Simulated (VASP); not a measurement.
# Zr4MoS2 (an interface model) in VASP: single point with PBEsol+D3(BJ)

Aim: the single point of Zr4MoS2 (an interface model) with PBEsol+D3(BJ).

All numbers are computed with VASP 6.6.1; they aren't measurements. Logs are shortened: lines on timing, memory, paths and dates and some standing lists are left out, and cuts for length are marked.

## 1. The cell of the first run

The cell holds layers of an interface, 7 atoms: a = 3.117 Å, b = 3.117 Å, c = 27.565 Å, α = 90.00°, β = 90.00°, γ = 120.00°.

## 2. Single point, PBEsol+D3(BJ)

INCAR

```
SYSTEM = Zr4MoS2
ALGO = Normal
DIPOL = 0.5 0.5 0.516
EDIFF = 1E-6
ENCUT = 400
GGA = PS
GGA_COMPAT = .FALSE.
IDIPOL = 3
ISIF = 2
ISMEAR = 1
IVDW = 12
LASPH = .TRUE.
LCHARG = .FALSE.
LDIPOL = .TRUE.
LREAL = .FALSE.
LWAVE = .FALSE.
NBANDS = 46
NELM = 120
NELMDL = -8
PREC = Accurate
SIGMA = 0.1
```

KPOINTS

```
k-points
0
G
  18 18 1
  0 0 0
```

POSCAR

```
Zr4MoS2
1.0
    3.1168845887      0.0000000000      0.0000000000
   -1.5584422944      2.6993012344      0.0000000000
    0.0000000000      0.0000000000     27.5647232370
Zr S Mo
4 2 1
Direct
    0.6666666667      0.3333333333      0.2539477701
    0.3333333333      0.6666666667      0.3428702477
    0.6666666667      0.3333333333      0.4371551422
    0.3333333333      0.6666666667      0.5302389002
    0.3333333333      0.6666666667      0.6239583430
    0.3333333333      0.6666666667      0.7386582931
    1.0000000000      0.0000000000      0.6821252745
```

Potentials or basis: VASP PAW PBE potentials, release 64 (Zr_sv, S, Mo_sv).

On the command line:

```console
cat potpaw_PBE.64/Zr_sv/POTCAR potpaw_PBE.64/S/POTCAR potpaw_PBE.64/Mo_sv/POTCAR > POTCAR
mpirun -np 1 vasp_std > vasp.out
```

OUTCAR:

```text
SYSTEM = Zr4MoS2
   EDIFF = 1E-6
   ENCUT = 400
   GGA = PS
   ISIF = 2
   ISMEAR = 1
   IVDW = 12
   LASPH = .TRUE.
   LREAL = .FALSE.
   NELM = 120
   NELMDL = -8
   PREC = Accurate
 IVDW          = 12

 ion  position               nearest neighbor table
   1  0.667  0.333  0.254-   2 3.04   2 3.04   2 3.04
   2  0.333  0.667  0.343-   1 3.04   1 3.04   1 3.04   3 3.16   3 3.16   3 3.16
   3  0.667  0.333  0.437-   4 3.13   4 3.13   4 3.13   2 3.16   2 3.16   2 3.16
   4  0.333  0.667  0.530-   5 2.58   3 3.13   3 3.13   3 3.13
   5  0.333  0.667  0.624-   7 2.41   7 2.41   7 2.41   4 2.58
   6  0.333  0.667  0.739-   7 2.38   7 2.38   7 2.38
   7  0.000  0.000  0.682-   6 2.38   6 2.38   6 2.38   5 2.41   5 2.41   5 2.41

  LATTYP: Found a hexagonal cell.
 ALAT       =     3.1168845887
 C/A-ratio  =     8.8436778625

  Lattice vectors:

 A1 = (   3.1168845887,   0.0000000000,   0.0000000000)
 A2 = (  -1.5584422944,   2.6993012344,   0.0000000000)
 A3 = (   0.0000000000,   0.0000000000,  27.5647232370)

Analysis of symmetry for initial positions (statically):
=====================================================================
 Subroutine PRICEL returns:
 Original cell was already a primitive cell.

 Routine SETGRP: Setting up the symmetry group for a
 hexagonal supercell.

 Subroutine GETGRP returns: Found  6 space group operations
 (whereof  6 operations were pure point group operations)
 out of a pool of 24 trial point group operations.

The static configuration has the point symmetry C_3v.

Analysis of symmetry for dynamics (positions and initial velocities):
=====================================================================
 Subroutine PRICEL returns:
 Original cell was already a primitive cell.

 Routine SETGRP: Setting up the symmetry group for a
 hexagonal supercell.

 Subroutine GETGRP returns: Found  6 space group operations
 (whereof  6 operations were pure point group operations)
 out of a pool of 24 trial point group operations.

The dynamic configuration has the point symmetry C_3v.

 Subroutine INISYM returns: Found  6 space group operations
 (whereof  6 operations are pure point group operations),
 and found     1 'primitive' translations

----------------------------------------------------------------------------------------

                                     Primitive cell

  volume of cell :     231.9133

  direct lattice vectors                    reciprocal lattice vectors
     3.116884589  0.000000000  0.000000000     0.320833182  0.185233124  0.000000000
    -1.558442294  2.699301234  0.000000000     0.000000000  0.370466248  0.000000000
     0.000000000  0.000000000 27.564723237     0.000000000  0.000000000  0.036278253

  length of vectors
     3.116884589  3.116884589 27.564723237     0.370466248  0.370466248  0.036278253

  position of ions in fractional coordinates (direct lattice)
     0.666666667  0.333333333  0.253947770
     0.333333333  0.666666667  0.342870248
     0.666666667  0.333333333  0.437155142
     0.333333333  0.666666667  0.530238900
     0.333333333  0.666666667  0.623958343
     0.333333333  0.666666667  0.738658293
     0.000000000  0.000000000  0.682125275

  ion indices of the primitive-cell ions
   primitive index   ion index
                 1           1
                 2           2
                 3           3
                 4           4
                 5           5
                 6           6
                 7           7

----------------------------------------------------------------------------------------

 KPOINTS: k-points

Automatic generation of k-mesh.
 Grid dimensions read from file:
 generate k-points for:   18   18    1

 Generating k-lattice:

  Cartesian coordinates                     Fractional coordinates (reciprocal lattice)
     0.017824066  0.010290729  0.000000000     0.055555556  0.000000000  0.000000000
     0.000000000  0.020581458  0.000000000     0.000000000  0.055555556  0.000000000
     0.000000000  0.000000000  0.036278253     0.000000000  0.000000000  1.000000000

  Length of vectors
     0.020581458  0.020581458  0.036278253

  Shift w.r.t. Gamma in fractional coordinates (k-lattice)
     0.000000000  0.000000000  0.000000000

 Subroutine IBZKPT returns following result:
 ===========================================

 Found     37 irreducible k-points:

 Following reciprocal coordinates:
            Coordinates               Weight
  0.000000  0.000000  0.000000      1.000000
  0.055556  0.000000  0.000000      6.000000
  0.111111  0.000000  0.000000      6.000000
  0.166667  0.000000  0.000000      6.000000
  0.222222 -0.000000  0.000000      6.000000
  0.277778  0.000000  0.000000      6.000000
[... 16 lines left out ...]
  0.333333  0.111111  0.000000     12.000000
  0.388889  0.111111  0.000000     12.000000
 [... further k-points ...]
   k-points           NKPTS =     37   k-points in BZ     NKDIM =     37   number of bands    NBANDS=     46
   number of dos      NEDOS =    301   number of ions     NIONS =      7
   total plane-waves  NPLWV =  72000
   dimension x,y,z NGX =    20 NGY =   20 NGZ =  180
   dimension x,y,z NGXF=    40 NGYF=   40 NGZF=  360
   ions per type =               4   2   1
   NGX,Y,Z   is equivalent  to a cutoff of  10.67, 10.67, 10.86 a.u.
   NGXF,Y,Z  is equivalent  to a cutoff of  21.33, 21.33, 21.71 a.u.
 SYSTEM =  Zr4MoS2
   PREC   = accura    normal or accurate (medium, high low for compatibility)
   ISTART =      0    job   : 0-new  1-cont  2-samecut
   ICHARG =      2    charge: 1-file 2-atom 10-const
   ISPIN  =      1    spin polarized calculation?
   LNONCOLLINEAR =      F non collinear calculations
   LSORBIT =      F    spin-orbit coupling
   LASPH  =      T    aspherical Exc in radial PAW
   ENCUT  =  400.0 eV  29.40 Ry    5.42 a.u.   5.08  5.08 44.95*2*pi/ulx,y,z
   NELM   =    120;   NELMIN=  2; NELMDL= -8     # of ELM steps
   EDIFF  = 0.1E-05   stopping-criterion for ELM
   LREAL  =      F    real-space projection
   EDIFFG = 0.1E-04   stopping-criterion for IOM
   NSW    =      0    number of steps for IOM
   IBRION =     -1    ionic relax: 0-MD 1-quasi-New 2-CG
   NFREE  =      0    steps in history (QN), initial steepest desc. (CG)
   ISIF   =      2    stress and relaxation
   ISYM   =      2    0-nonsym 1-usesym 2-fastsym
   POTIM  = 0.5000    time-step for ionic-motion
   TEBEG  =    0.0;   TEEND  =   0.0 temperature during run
   PSTRESS=    0.0 pullay stress
   NELECT =      74.0000    total number of electrons
   NUPDOWN=      -1.0000    fix difference up-down
   EMIN   =  10.00;   EMAX   =-10.00  energy-range for DOS
   EFERMI =   0.00;   METHOD = LEGACY
   ISMEAR =     1;   SIGMA  =   0.10  broadening in eV -4-tet -1-fermi 0-gaus
   EFERMI_NEDOS =   21; number of points for ismear=-14 and -15
   IALGO  =     38    algorithm
   IMIX   =      4    mixing-type and parameters
     AMIX     =   0.40;   BMIX     =  1.00
     AMIX_MAG =   1.60;   BMIX_MAG =  1.00
  volume/ion in A,a.u.               =      33.13       223.58
  Fermi-wavevector in a.u.,A,eV,Ry     =   1.118691  2.114020 17.027279  1.251470
  Thomas-Fermi vector in A             =   2.255324
   LORBIT       =      0    0 simple, 1 ext, 2 COOP (PROOUT), +10 PAW based schemes
   GGA     = PS    functional components
   LHFCALC =     F    Hartree Fock is set to
   AEXX    =    0.0000 exact exchange contribution
   IVDW    =    12    specifies the selected vdW correction
   LEPSILON=     F    determine dielectric tensor
   LRPA    =     F    only Hartree local field effects (RPA)
 non-spin polarized calculation
 Methfessel and Paxton  Order N= 1 SIGMA  =   0.10
  energy-cutoff  :      400.00
  volume of cell :      231.91
 maximum number of plane-waves:      4243
   NGX = 11   NGY = 11   NGZ = 89

 dipolmoment           0.000000      0.000000     -0.003010 electrons x Angstroem

 number of electron      74.0000000 magnetization

 dipolmoment           0.000000      0.000000      0.020600 electrons x Angstroem

 Free energy of the ion-electron system (eV)
  ---------------------------------------------------
  ext. energy  EPLUGINS =         0.00000000
  ---------------------------------------------------
  free energy    TOTEN  =       -58.53214640 eV

  energy without entropy =      -58.52751543  energy(sigma->0) =      -58.53060274

 E-fermi :   3.6487     XC(G=0):  -7.3029

 val. band max:        3.6436193629   @ k =   0.3889  -0.0000   0.0000
 cond. band min:       3.6509828506   @ k =   0.4444   0.1111   0.0000
 fundamental gap:      0.0073634877
 Fermi energy:         3.6486996988

 k-point     1 :       0.0000    0.0000    0.0000
  band No.  band energies     occupation
      1     -58.0985      2.00000
      2     -45.0192      2.00000
      3     -44.9040      2.00000
      4     -44.6781      2.00000
      5     -44.5933      2.00000
      6     -32.3123      2.00000
[... 38 lines left out ...]
     45       4.9937     -0.00000
     46       5.2317     -0.00000

 k-point     2 :       0.0556    0.0000    0.0000
  band No.  band energies     occupation
      1     -58.0970      2.00000
      2     -45.0150      2.00000
      3     -44.8999      2.00000
      4     -44.6739      2.00000
      5     -44.5901      2.00000
      6     -32.3095      2.00000
[... 38 lines left out ...]
     45       5.0197     -0.00000
     46       5.1840     -0.00000

 k-point     3 :       0.1111    0.0000    0.0000
  band No.  band energies     occupation
      1     -58.0926      2.00000
      2     -45.0029      2.00000
      3     -44.8880      2.00000
      4     -44.6617      2.00000
      5     -44.5809      2.00000
      6     -32.3012      2.00000
[... 1018 lines left out ...]
     45       5.5608     -0.00000
     46       6.0513      0.00000

 k-point    24 :       0.3889    0.1111    0.0000
  band No.  band energies     occupation
      1     -58.0481      2.00000
      2     -44.8778      2.00000
      3     -44.7648      2.00000
      4     -44.5280      2.00000
      5     -44.4950      2.00000
      6     -32.4891      2.00000
[... 38 lines left out ...]
     45       5.7135      0.00000
     46       6.1840      0.00000

 [... further k-points ...]

------------------------ aborting loop because EDIFF is reached ----------------------------------------

 vacuum level on the upper side and lower side of the slab       (xc-potential included)        -0.093        -0.567

 Edisp (eV)   -3.09622

 E8    (eV) :    -2.1998

  FORCE on cell =-STRESS in cart. coord.  units (eV):
  Direction    XX          YY          ZZ          XY          YZ          ZX
  --------------------------------------------------------------------------------------
  -------------------------------------------------------------------------------------
  Total      -2.14298    -2.14298    -0.21583     0.00000    -0.00000     0.00000
  in kB     -14.80481   -14.80481    -1.49104     0.00000    -0.00000     0.00000
  external pressure =      -10.37 kB  Pullay stress =        0.00 kB

 VOLUME and BASIS-vectors are now :
 -----------------------------------------------------------------------------
  energy-cutoff  :      400.00
  volume of cell :      231.91
      direct lattice vectors                 reciprocal lattice vectors
     3.116884589  0.000000000  0.000000000     0.320833182  0.185233124  0.000000000
    -1.558442294  2.699301234  0.000000000     0.000000000  0.370466248  0.000000000
     0.000000000  0.000000000 27.564723237     0.000000000  0.000000000  0.036278253

 POSITION                                       TOTAL-FORCE (eV/Angst)
 -----------------------------------------------------------------------------------
      1.55844      0.89977      7.00000         0.000000     -0.000000     -0.007951
     -0.00000      1.79953      9.45112         0.000000      0.000000      0.005258
      1.55844      0.89977     12.05006        -0.000000      0.000000      0.016695
     -0.00000      1.79953     14.61589         0.000000      0.000000     -0.041342
     -0.00000      1.79953     17.19924         0.000000     -0.000000      0.004348
     -0.00000      1.79953     20.36091        -0.000000      0.000000      0.001020
      0.00000      0.00000     18.80259         0.000000      0.000000      0.021973
 -----------------------------------------------------------------------------------
    total drift:                               -0.000000     -0.000000     -0.000097

  FREE ENERGIE OF THE ION-ELECTRON SYSTEM (eV)
  ---------------------------------------------------
  free  energy   TOTEN  =       -61.6283703290 eV

  energy  without entropy=      -61.6237393532  energy(sigma->0) =      -61.62682667

 vacuum level on the upper side and lower side of the slab         8.195         7.707
```

Wall time 29 min (1 thread of Intel Xeon 8259CL, shared host); peak memory 0.42 GiB.

Results:

```yaml
Free_energy: -61.6284 eV
Largest_force: 0.041 eV/Å
Band_gap_on_the_k_mesh: zero (bands 37 and 38 overlap by 1.38 eV)
Dispersion_energy_per_atom: -0.442 eV
```

Forces on the atoms (eV/Å):
```
Zr   0.000  0.000 -0.008
Zr   0.000  0.000  0.005
Zr   0.000  0.000  0.017
Zr   0.000  0.000 -0.041
S    0.000  0.000  0.004
S    0.000  0.000  0.001
Mo   0.000  0.000  0.022
```

Levels at points of the mesh, in eV from the Fermi level:
| k point | band 33 | band 34 | band 35 | band 36 | band 37 | band 38 | band 39 | band 40 | band 41 | band 42 |
| --- | --- | --- | --- | --- | --- | --- | --- | --- | --- | --- |
| (0.00, 0.00, 0.00) | -1.56 | -0.12 | 0.45 | 0.59 | 0.93 | 0.93 | 1.02 | 1.02 | 1.18 | 1.19 |
| (0.50, 0.00, 0.00) | -2.02 | -1.76 | -1.26 | -0.87 | -0.02 | 0.96 | 1.11 | 1.34 | 1.51 | 1.67 |

Caveat: the PAW data sets were made with another functional, which shifts forces and pressure a little.
